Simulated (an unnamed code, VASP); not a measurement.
## Sn: VASP beside the unnamed code

INCAR

```
  PREC = Accurate
  ENCUT = 500
  EDIFF = 1E-6
  ISMEAR = 0
  SIGMA = 0.05
  LREAL = False
  LASPH = True
  NELM = 120
  ALGO = Normal
  ISIF = 2
  LWAVE = False
  LCHARG = True
  GGA = CA
  LELF = True
  LVHAR = True
  NBANDS = 21
  GGA_COMPAT = False
```

Contents of KPOINTS:

```
regular mesh
0
Gamma
  16 16 16
```

File POSCAR:

```
Sn
1.0
   -2.8934350820      2.8934350820      1.5623024871
    2.8934350820     -2.8934350820      1.5623024871
    2.8934350820      2.8934350820     -1.5623024871
Sn
2
Direct
    0.7500000000      0.2500000000      0.5000000000
    0.0000000000      0.0000000000      0.0000000000
```

Input for the unnamed code:

```yaml
crystal:
  lattice:
    - [-2.893435082, 2.893435082, 1.5623024871]
    - [2.893435082, -2.893435082, 1.5623024871]
    - [2.893435082, 2.893435082, -1.5623024871]
  atoms:
    - { symbol: Sn, position: [0.75, 0.25, 0.5] }
    - { symbol: Sn, position: [0.0, 0.0, 0.0] }
basis:
  ecutwfc: 600
  ecutrho_ratio: 5
kpoints:
  mp_grid: { grid: [16, 16, 16] }
  band_path:
    path:
      - [[0.0, 0.0, 0.0], [0.0, 0.0, 0.5], [-0.5, 0.5, 0.5], [0.0, 0.0, 0.0], [0.32288577, 0.32288577, -0.32288577]]
      - [[-0.32288577, 0.67711423, 0.32288577], [-0.5, 0.5, 0.5]]
      - [[0.0, 0.0, 0.5], [0.25, 0.25, 0.25], [0.0, 0.5, 0.0], [0.0, 0.0, 0.0]]
    npoints: 14
hamiltonian:
  xc: lda
scf:
  occupations: { method: gaussian, width: 0.05 }
output:
  forces: true
  stress: true
  eigenvalues: true
  populations: true
  dos: { projected: true, de: 0.02, nscf_kmesh: { grid: [24, 24, 24] } }
  bader: true
```

Alike in both runs: task single point; functional LDA; k mesh 16 × 16 × 16; occupations gaussian, width 0.05 eV; no spin polarisation.

```csv
,VASP,unnamed code
version,VASP 6.6.1,unnamed code
potentials or method,"VASP PAW LDA potentials, release 64 (Sn_d)","scalar-relativistic, plane waves, PAW"
plane-wave cutoff (eV),500,600
valence electrons in the cell,28,28
```

The unnamed code gave:

```
pressure (GPa)                                                : 0.0
traceless stress, the component that is largest in VASP (GPa) : -0.07
```

What did VASP give for the same quantities?

Pressure (GPa): 0.0; traceless stress, the component that is largest in VASP (GPa): -0.04.

LDA's correlation is that of Perdew and Zunger in VASP and of Perdew and Wang (1992) in the unnamed code.
